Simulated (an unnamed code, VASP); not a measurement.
**One calculation of KCl, two programs**

Contents of INCAR:

```
PREC     = Accurate       # precision mode
ENCUT    = 520            # plane-wave cutoff, eV
EDIFF    = 1E-6           # SCF threshold, eV
ISMEAR   = 0              # smearing method
SIGMA    = 0.05           # smearing width, eV
LREAL    = False          # projectors in reciprocal space
LASPH    = True           # aspherical terms in the spheres
NELM     = 100            # most SCF steps
ALGO     = Normal         # electronic algorithm
ISIF     = 2              # what is computed and relaxed
LWAVE    = False          # write WAVECAR
LCHARG   = False          # write CHGCAR
GGA      = PS             # functional
NBANDS   = 24             # bands
```

KPOINTS

```
Automatic mesh
0
Gamma
  6 6 6
```

The input POSCAR:

```
KCl
1.0
    0.0000000000     -3.1207041401     -3.1207041401
   -3.1207041401      0.0000000000     -3.1207041401
    3.1207041401      3.1207041401     -6.2414082803
K Cl
2 2
Direct
    0.4873209678      0.5210101790      0.4983729766
    0.0224411725      0.9757357742     -0.0016270234
    0.7446165996      0.7517944668      0.7517944668
    0.2446165996      0.2517944668      0.2517944668
```

Input for the unnamed code:

```yaml
crystal:
  lattice:
    - [0.0, -3.1207041401, -3.1207041401]
    - [-3.1207041401, 0.0, -3.1207041401]
    - [3.1207041401, 3.1207041401, -6.2414082803]
  atoms:
    - { symbol: K, position: [0.4873209678, 0.521010179, 0.4983729766] }
    - { symbol: K, position: [0.0224411725, 0.9757357742, -0.0016270234] }
    - { symbol: Cl, position: [0.7446165996, 0.7517944668, 0.7517944668] }
    - { symbol: Cl, position: [0.2446165996, 0.2517944668, 0.2517944668] }
basis:
  ecutwfc: 420
kpoints:
  mp_grid: { grid: [6, 6, 6] }
hamiltonian:
  xc: pbesol
scf:
  occupations: { method: gaussian, width: 0.05 }
output:
  forces: true
  stress: true
  eigenvalues: true
```

Change from the starting cell: mode 4 frozen in at -0.091 Å and mode 9 at -0.022 Å (largest displacements).

Alike in both runs: task single point; functional PBEsol; k mesh 6 × 6 × 6; occupations gaussian, width 0.05 eV; no spin polarisation.

```csv
,VASP,unnamed code
version,VASP 6.6.1,unnamed code
potentials or method,"VASP PAW PBE potentials, release 64 (K_sv, Cl)","scalar-relativistic, plane waves, PAW"
plane-wave cutoff (eV),520,420
valence electrons in the cell,32,32
```

The unnamed code gave:

| Quantity | Value |
| --- | --- |
| gap on the k mesh at the Fermi level (eV) | 5.11 |
| least direct gap on the mesh (eV) | 5.11 |
| pressure (GPa) | 0.1 |
| traceless stress, the component that is largest in VASP (GPa) | -0.08 |
| rms of the force components (eV/Å) | 0.064 |

Problem. Which values does VASP return?

Solution. gap on the k mesh at the Fermi level (eV): 5.10; least direct gap on the mesh (eV): 5.10; pressure (GPa): 0.1; traceless stress, the component that is largest in VASP (GPa): -0.08; rms of the force components (eV/Å): 0.066.

VASP's potentials were made for PBE, not for PBEsol. Atom by atom the forces differ by 0.001 eV/Å (rms over components).

Time and hardware:

|  | unnamed code | VASP |
| --- | --- | --- |
| wall time | 11 s | not given |
| run on | 1 thread | 1 core |
| processor | Intel Xeon 6975P-C (Granite Rapids) | Intel Xeon Platinum 8375C (Ice Lake) |
| launch command | `dft run input.yaml --threads 1 --pin off --max-ram 2048MiB --backend cpu --events-out ev --progress --plain --runs-dir out` | `mpirun -np 1 vasp_std > vasp.out` |

Each run was timed once on a host shared with other jobs, which can slow it. A time includes anything else that the run computed. The unnamed code was a development build.
